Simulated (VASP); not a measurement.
Crystal: Al3Si2F.

```xyz
6
Lattice="2.7593 0.0000 0.0000 0.0000 3.9017 0.0000 0.0000 0.0000 9.3628" Properties=species:S:1:pos:R:3 pbc="T T T"
Al    1.3796    0.0000    9.2072
Al    1.3796    0.0000    2.4704
Al    1.3796    1.9509    5.8174
Si    0.0000    1.9509    8.0999
Si    0.0000    0.0000    4.7130
F     1.3796    1.9509    2.4619
```

The cell was generated, and may not be a known phase.

- Program: VASP 6.6.1
- Task: relaxation of cell and atoms
- Functional: PBE
- Potentials or basis: VASP PAW PBE potentials, release 64 (Al, Si, F)
- Cutoff: 600 eV
- k mesh: 12 × 8 × 4
- Occupations: gaussian, width 0.1 eV
- Spin: no spin polarisation

At the start: pressure 0.1 GPa; volume 16.80 Å³/atom.

Question: How do energy, volume and symmetry change on relaxing?

Answer: Over 10 steps the energy falls by 10.5 meV/atom and the volume is 16.87 Å³/atom (+0.4 %); space group Pmm2 (No. 25, to 0.1 Å) before and after.

Step by step:
```csv
step,energy change (eV),largest force (eV/Å),pressure (GPa),volume (Å³)
1,0.0000,0.1362,0.12,100.80
2,-0.0583,0.1129,0.16,100.95
3,-0.0601,0.1304,0.19,100.97
4,-0.0601,0.1324,0.19,100.97
5,-0.0619,0.0846,-0.06,101.28
6,-0.0622,0.0580,-0.19,101.47
7,-0.0627,0.0291,0.03,101.19
8,-0.0627,0.0269,0.06,101.13
9,-0.0628,0.0143,0.03,101.18
10,-0.0629,0.0078,-0.01,101.23
```

Final structure:
```
Al Si F
1.0
     2.83684    0.00000    0.00000
     0.00000    3.83807    0.00000
     0.00000    0.00000    9.29749
Al Si F
3 2 1
Direct
  0.50000 0.00000 0.98088
  0.50000 0.00000 0.26420
  0.50000 0.50000 0.62362
  0.00000 0.50000 0.86332
  0.00000 0.00000 0.50476
  0.50000 0.50000 0.26323
```

Cost: the PBE cell relaxation behind this (6 atoms in its input) took 11 min on one MPI rank of AMD EPYC 7R13. Launch command: `mpirun -np 1 vasp_std > vasp.out`. The host was shared with other jobs, which can slow a run.
